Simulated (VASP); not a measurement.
Runs of VASP 6.6.1 on Na3SF. It takes space group Pm-3m (No. 221, cubic). Conventional cell: a = 4.453 Å, b = 4.453 Å, c = 4.453 Å, α = 90.00°, β = 90.00°, γ = 90.00°. Within 2.9 Å of Na (site symmetry 4/mmm) lie 2 F at 2.23 Å. Within 4.1 Å of S (site symmetry m-3m) lie 12 Na at 3.15 Å and 8 F at 3.86 Å. F (site symmetry m-3m) has 6 Na at 2.23 Å within 2.9 Å. 

```csv
task,level,cell,k mesh,cutoff (eV),smearing,grid for exact exchange (PRECFOCK),share of exact exchange,screening parameter,gap on the mesh (eV),pressure (GPa)
single point,PBE,as given,6 × 6 × 6,600,gaussian 0.01 eV,-,-,-,2.35,0.0
single point,RPBE,as given,6 × 6 × 6,600,gaussian 0.02 eV,-,-,-,(b),(a)
single point,HSE06,as given,4 × 4 × 4,520,gaussian 0.02 eV,Fast,0.25,0.2079 1/Å,3.40,-1.1
relaxation of cell and atoms,PBE,relaxed,6 × 6 × 6,600,gaussian 0.01 eV,-,-,-,2.36,0.0
```

Alike in all rows: potentials or basis VASP PAW PBE potentials, release 64 (Na_pv, S, F); no spin polarisation.

**Question.** Estimate the missing entries.

**Answer.** (a) 2.1; (b) 2.58.

Caveats: the PAW data sets were made with another functional, which shifts forces and pressure a little (at least some runs).

A k mesh can miss the band edges.

Wall-clock times with 5 atoms in the input: PBE single point, 38 s; RPBE single point, 43 s; PBE cell relaxation, 74 s; HSE06 single point, 9.3 min. They ran on one MPI rank of Intel Xeon (Emerald Rapids) or Intel Xeon 8481C. Launch command: `mpirun -np 1 vasp_std > vasp.out`. This isn't a like-for-like benchmark. The hosts were shared with other jobs, which can slow a run.
